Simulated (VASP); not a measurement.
Input of a VASP 6.6.1 run:

The input INCAR:

```
PREC = Accurate
ENCUT = 520
EDIFF = 1E-6
ISMEAR = 0
SIGMA = 0.15
LREAL = F
LASPH = T
NELM = 150
ALGO = Normal
ISIF = 2
LWAVE = F
LCHARG = F
ISPIN = 2
MAGMOM = 1.925 1.925
LORBIT = 11
NUPDOWN = 3.85
LMAXMIX = 4
GGA = PE
NBANDS = 20
```

Contents of KPOINTS:

```
regular mesh
0
Gamma
  24 24 12
```

POSCAR

```
Co
1.0
    2.6858061516      0.0000000000      0.0000000000
   -1.3429030758      2.3259763569      0.0000000000
    0.0000000000      0.0000000000      4.3437604874
Co
2
Direct
    0.6666666667      0.3333333333      0.2500000000
    0.3333333333      0.6666666667      0.7500000000
```

Potentials or basis: VASP PAW PBE potentials, release 64 (Co).

The run is started by

```sh
$ cat potpaw_PBE.64/Co/POTCAR > POTCAR
$ mpirun -np 1 vasp_std > vasp.out
```

Problem. Estimate the pressure.

Solution. -25.6 GPa.

Stress tensor (GPa, compression positive):
```
-26.06   0.00   0.00
  0.00 -26.06   0.00
  0.00   0.00 -24.80
```

Caveat: the cell stands under tension; the total moment is fixed, so each spin has its own Fermi level and the state may be an excited one.

Timing: the PBE single point behind this (2 atoms in its input) took 10 min on one MPI rank of Intel Xeon 8481C. The host was shared with other jobs, which can slow a run.
